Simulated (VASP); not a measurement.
Input of a VASP 6.6.1 run:

The input POSCAR:

```
Al2Au
1.0
    0.0000000000      3.0000000000      3.0000000000
    3.0000000000      0.0000000000      3.0000000000
    3.0000000000      3.0000000000      0.0000000000
Au Al
1 2
Direct
    0.0000000000      0.0000000000      0.0000000000
    0.7500000000      0.7500000000      0.7500000000
    0.2500000000      0.2500000000      0.2500000000
```

File INCAR.step1:

```
SYSTEM = Al2Au
  PREC = Accurate
  ENCUT = 520
  EDIFF = 1E-5
  ISMEAR = -1
  SIGMA = 0.05
  LREAL = .FALSE.
  LASPH = .TRUE.
  NELM = 100
  ALGO = Normal
  ISIF = 2
  LWAVE = .TRUE.
  LCHARG = .FALSE.
  GGA = PE
  NBANDS = 16
```

The input INCAR.step2:

```
SYSTEM = Al2Au
  PREC = Accurate
  ENCUT = 520
  EDIFF = 1E-6
  ISMEAR = -1
  SIGMA = 0.05
  LREAL = .FALSE.
  LASPH = .TRUE.
  NELM = 100
  ALGO = Normal
  ISIF = 2
  LWAVE = .FALSE.
  LCHARG = .FALSE.
  GGA = PE
  LHFCALC = .TRUE.
  AEXX = 0.25
  HFSCREEN = 0.3
  PRECFOCK = Normal
  ISTART = 1
  NBANDS = 16
```

File KPOINTS:

```
regular mesh
0
G
  4 4 4
  0 0 0
```

Potentials or basis: VASP PAW PBE potentials, release 64 (Au, Al).

The run is started by

```console
$ cat potpaw_PBE.64/Au/POTCAR potpaw_PBE.64/Al/POTCAR > POTCAR
$ cp INCAR.step1 INCAR
$ mpirun -np 1 vasp_std > vasp.out
$ cp INCAR.step2 INCAR
$ mpirun -np 1 vasp_std > vasp.out
```

Problem. Predict the pressure.

Solution. 0.3 GPa.

Problem. Predict the band gap on the k mesh.

Solution. Zero (an odd number of electrons rules out a gap without spin polarisation).

Caveat: the k points lie up to 0.45 Å⁻¹ apart, too coarse for converged energies and pressures of a metal; the PAW data sets were made with another functional, which shifts forces and pressure a little; spin-orbit coupling is left out, which moves the levels of the heavy elements.

Time and hardware: the VASP run behind this (3 atoms in its input) needed 13 min of wall time on one MPI rank of Intel Xeon 8259CL. The host was shared with other jobs, which can slow a run.
